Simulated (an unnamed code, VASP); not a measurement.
**Nb2B in VASP and in the unnamed code**

File INCAR:

```
PREC = Accurate
ENCUT = 500
EDIFF = 1E-6
ISMEAR = 0
SIGMA = 0.1
LREAL = False
LASPH = True
NELM = 200
ALGO = Normal
ISIF = 2
LWAVE = False
LCHARG = False
ISPIN = 2
MAGMOM = 1 1 0
LORBIT = 11
LMAXMIX = 4
GGA = PE
NBANDS = 26
GGA_COMPAT = False
```

Contents of KPOINTS:

```
Automatic mesh
0
Gamma
  6 6 6
```

POSCAR

```
Nb2B
1.0
    0.0000000000      2.8170727857      2.8170727857
    2.8170727857      0.0000000000      2.8170727857
    2.8170727857      2.8170727857      0.0000000000
Nb B
2 1
Direct
    0.2500000000      0.2500000000      0.2500000000
    0.7500000000      0.7500000000      0.7500000000
    0.0000000000      0.0000000000      0.0000000000
```

Input for the unnamed code:

```yaml
crystal:
  lattice:
    - [0.0, 2.8170727857, 2.8170727857]
    - [2.8170727857, 0.0, 2.8170727857]
    - [2.8170727857, 2.8170727857, 0.0]
  atoms:
    - { symbol: Nb, position: [0.25, 0.25, 0.25], spin: 1.0 }
    - { symbol: Nb, position: [0.75, 0.75, 0.75], spin: 1.0 }
    - { symbol: B, position: [0.0, 0.0, 0.0] }
basis:
  ecutwfc: 420
kpoints:
  mp_grid: { grid: [6, 6, 6] }
hamiltonian:
  xc: pbe
scf:
  occupations: { method: gaussian, width: 0.1 }
  lower_state_search: "off"
output:
  forces: true
  stress: true
  eigenvalues: true
  populations: true
magnetization:
  spin_polarized: true
```

Change from the starting cell: species swapped into the Li2S type (Fm-3m, No. 225).

Alike in both runs: task single point; functional PBE; k mesh 6 × 6 × 6; occupations gaussian, width 0.1 eV; collinear spin.

|  | VASP | unnamed code |
| --- | --- | --- |
| version | VASP 6.6.1 | unnamed code |
| potentials or method | VASP PAW PBE potentials, release 64 (Nb_sv, B) | scalar-relativistic, plane waves, PAW |
| plane-wave cutoff (eV) | 500 | 420 |
| valence electrons in the cell | 29 | 29 |

```csv
,VASP,unnamed code,unnamed code less VASP
gap on the k mesh at the Fermi level (eV),none,none,-
pressure (GPa),-0.2,0.1,+0.33
net moment per atom (μB),0.00,0.00,0.000
```

A gap of «none» marks a metal or a gap that the smearing closes. The unnamed code's warnings: seeded moment not kept.

Run times:

- unnamed code: 3.2 s of wall time on 1 thread of an Arm Neoverse V1, started by `dft run input.yaml --threads 1 --pin off --max-ram 2560MiB --backend cpu --events-out ev --progress --plain --runs-dir out`.

Each time is that of a single run on a shared host, so it is rough. A run may also have computed things that aren't shown. The unnamed code was a development build.
